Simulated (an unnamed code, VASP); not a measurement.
# One calculation of Hg3H2Br, two programs

```
Hg H Br
1.0
     3.47919    0.00000    0.00000
    -1.73959    3.01306    0.00000
     0.00000    0.00000   10.22881
Hg H Br
3 2 1
Direct
  0.00000 0.00000 0.83333
  0.00000 0.00000 0.16667
  0.00000 0.00000 0.50000
  0.33333 0.66667 0.33333
  0.33333 0.66667 0.66667
  0.33333 0.66667 0.00000
```

Alike in both runs: task single point; functional PBE; k mesh 6 × 6 × 2; occupations gaussian, width 0.1 eV; no spin polarisation.

```csv
,VASP,unnamed code
version,VASP 6.6.1,unnamed code
potentials or method,"VASP PAW PBE potentials, release 64 (Hg, H, Br)","scalar-relativistic, plane waves, PAW"
plane-wave cutoff (eV),520,420
valence electrons in the cell,45,69
```

```csv
,VASP,unnamed code,unnamed code less VASP
gap on the k mesh at the Fermi level (eV),none,none,-
pressure (GPa),14.1,13.6,-0.46
"traceless stress, the component that is largest in VASP (GPa)",2.24,2.17,-0.071
rms of the force components (eV/Å),1.475,1.443,-0.0321
```

Atom by atom the forces differ by 0.032 eV/Å (rms over components). A gap of «none» marks a metal or a gap that the smearing closes. The functional is the same, so the differences come from potentials, cutoffs and numerics. VASP's potentials hold 45 valence electrons a cell and the unnamed code's 69, so a difference there can come from the potentials and not from the codes.

Neither program's run includes spin-orbit coupling.

Run times:

- unnamed code: 4.5 s of wall time on 1 thread of an Arm Neoverse V2, started by `dft run input.yaml --threads 1 --pin off --max-ram 2560MiB --backend cpu --events-out ev --progress --plain --runs-dir out`.

Each time is that of a single run on a host shared with other jobs, which can slow it. A run may also have computed things that aren't shown. The unnamed code was a development build.
